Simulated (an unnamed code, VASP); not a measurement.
One calculation of Sb, two programs

```xyz
2
Lattice="2.1577 1.2458 3.7564 -2.1577 1.2458 3.7564 0.0000 -2.4915 3.7564" Properties=species:S:1:pos:R:3 pbc="T T T"
Sb    0.0000    0.0000    2.6330
Sb    0.0000    0.0000    8.6364
```

Change from the starting cell: volume scaled by 1.01, crystal datasets.

Alike in both runs: task electric field gradients; functional LDA; k mesh 12 × 12 × 12; occupations fermi-dirac, width 0.03 eV; no spin polarisation.

|  | VASP | unnamed code |
| --- | --- | --- |
| version | VASP 6.6.1 | unnamed code |
| potentials or method | VASP PAW LDA potentials, release 64 (Sb), cutoff 520 eV | all-electron PAW with datasets made for the crystal, scalar-relativistic |

|  | VASP | unnamed code | unnamed code less VASP |
| --- | --- | --- | --- |
| pressure (GPa) | -1.1 | -1.4 | -0.24 |
| traceless stress, the component that is largest in VASP (GPa) | -0.25 | -0.18 | +0.068 |
| rms of the force components (eV/Å) | 0.051 | 0.013 | -0.0376 |
| size of Vzz on the site where it differs most (V/Å²) | 43.1 | 46.9 | +3.71 |

LDA's correlation is that of Perdew and Zunger in VASP and of Perdew and Wang (1992) in the unnamed code. Atom by atom the forces differ by 0.038 eV/Å (rms over components). The unnamed code ran all-electron here, and VASP with PAW potentials.

Neither program's run includes spin-orbit coupling.

Time and hardware:

- unnamed code: 8.8 s of wall time on 1 thread of an Arm Neoverse V2, started by `dft run input.yaml --threads 1 --pin off --max-ram 3072MiB --backend cpu --events-out ev --progress --plain --runs-dir out`.

Each time is that of a single run on a shared host, so it is rough. A time includes anything else that the run computed. The unnamed code was a development build. These times show the scale of the cost.
